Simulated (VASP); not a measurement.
Input of a VASP 6.6.1 run:

File INCAR:

```
  PREC = Accurate
  ENCUT = 500
  EDIFF = 1E-6
  ISMEAR = -1
  SIGMA = 0.1
  LREAL = F
  LASPH = T
  NELM = 120
  ALGO = Normal
  ISIF = 2
  LWAVE = F
  LCHARG = F
  GGA = PE
  NBANDS = 17
  GGA_COMPAT = F
```

The input KPOINTS:

```
Automatic mesh
0
Gamma
  8 8 8
```

POSCAR

```
PbS
1.0
    0.0000000000      2.9484970000      2.9484970000
    2.9484970000      0.0000000000      2.9484970000
    2.9484970000      2.9484970000      0.0000000000
Pb S
1 1
Direct
    0.0000000000      0.0000000000      0.0000000000
    0.5000000000      0.5000000000      0.5000000000
```

Potentials or basis: VASP PAW PBE potentials, release 64 (Pb_d, S).

Command:

```sh
$ cat potpaw_PBE.64/Pb_d/POTCAR potpaw_PBE.64/S/POTCAR > POTCAR
$ mpirun -np 1 vasp_std > vasp.out
```

Problem. Estimate the pressure.

Solution. 3.2 GPa.

Problem. Estimate the band gap on the k mesh.

Solution. 0.30 eV.

Caveat: the cell stands under pressure; spin-orbit coupling is left out, which moves the levels of the heavy elements. A k mesh can miss the band edges.

The PBE single point behind this (2 atoms in its input) took 21 s of wall time on one MPI rank of Intel Xeon 8481C. The host was shared with other jobs.
